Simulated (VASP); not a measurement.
Runs of VASP 6.6.1 on Sn3C. The structure is trigonal, space group R3m (No. 160). Conventional cell: a = 3.978 Å, b = 3.978 Å, c = 21.678 Å, α = 90.00°, β = 90.00°, γ = 120.00°. Within 2.9 Å of C (site symmetry 3m) lie 4 Sn at 2.20 to 2.37 Å. Within 3.6 Å of Sn (site symmetry 3m) lie 4 Sn at 2.76 to 2.90 Å. Sn (site symmetry 3m) has 3 C at 2.37 Å and 1 Sn at 2.90 Å within 3.1 Å. Sn (site symmetry 3m) has 1 C at 2.20 Å and 3 Sn at 2.76 Å within 2.9 Å. 

| level | potentials or basis | spin | k mesh | gap on the mesh (eV) | pressure (GPa) | largest force (eV/Å) |
| --- | --- | --- | --- | --- | --- | --- |
| PBE | VASP PAW PBE potentials, release 64 (C, Sn_d) | off | 6 × 6 × 6 | none | (a) | 0.19 |
| PBE | VASP PAW PBE potentials, release 64 (C, Sn_d) | non-collinear, zero start, SOC | 4 × 4 × 4 | - | 2.0 | 0.47 |
| LDA | VASP PAW LDA potentials, release 64 (C, Sn_d) | off | 4 × 4 × 4 | none | -2.5 | 0.41 |
| PBE | VASP PAW PBE potentials, release 64 (C, Sn_d) | off | 4 × 4 × 4 | none | 2.0 | 0.49 |

Alike in all rows: task single point; cell as given; cutoff (eV) 600; smearing fermi-dirac 0.02 eV.

Q: Fill in the values left out.

A: (a) 1.8.

Caveats: some runs use coarse meshes; spin-orbit coupling is left out, which moves the levels of the heavy elements (at least some runs).

A k mesh can miss the band edges, and rows without SOC leave out spin-orbit coupling on Sn.

A gap of «none» marks levels without a gap at the run's occupations.

Wall times with 4 atoms in the input: LDA single point, 3.5 min; PBE single point (2 runs), 4 to 7.7 min each; PBE single point with spin-orbit coupling, 38 min. They ran on one MPI rank of Intel Xeon 8259CL. Launch command of the longest: `mpirun -np 1 vasp_ncl > vasp.out`. The times give a sense of scale, and aren't a controlled comparison. The hosts were shared, so the times are rough.
